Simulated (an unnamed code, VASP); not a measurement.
One calculation of SrO, two programs

```
Sr O
1.0
     3.67348    0.00000    0.00000
     0.00000    3.67348    0.00000
     0.00000    0.00000   27.89722
Sr O
4 4
Cartesian
  0.0000 0.0000 6.3872
  1.8367 1.8367 8.9461
  3.6735 3.6735 11.5441
  1.8367 1.8367 14.1027
  1.8367 1.8367 6.4491
  0.0000 3.6735 8.9108
  1.8367 1.8367 11.5793
  0.0000 3.6735 14.0410
```

Alike in both runs: functional PBE; k mesh 10 × 10 × 1; occupations gaussian, width 0.05 eV; no spin polarisation.

The unnamed code relaxed the structure, and its values are those at the end. VASP's run is a single point on that final structure, the one shown.

|  | VASP | unnamed code |
| --- | --- | --- |
| version | VASP 6.6.1 | unnamed code |
| potentials or method | VASP PAW PBE potentials, release 64 (Sr_sv, O), cutoff 520 eV | scalar-relativistic, plane waves, PAW |
| valence electrons in the cell | 64 | 64 |

```csv
,VASP,unnamed code,unnamed code less VASP
gap on the k mesh at the Fermi level (eV),2.41,2.43,+0.017
least direct gap on the mesh (eV),2.41,2.43,+0.017
rms of the force components (eV/Å),0.014,0.004,-0.0104
```

The functional is the same, so the differences come from potentials, cutoffs and numerics. The unnamed code's warnings: xc potential rough in thin density.

Cost of the runs:

- unnamed code: 27 s of wall time on 4 threads of an Intel Xeon 6975P-C (Granite Rapids), started by `dft run input.yaml --threads 4 --pin off --max-ram 12288MiB --backend cpu --events-out ev --progress --plain --runs-dir out`.

Each time is that of a single run on a shared host, so it is rough. The unnamed code's time covers its whole relaxation, of 6 steps. The unnamed code was a development build.
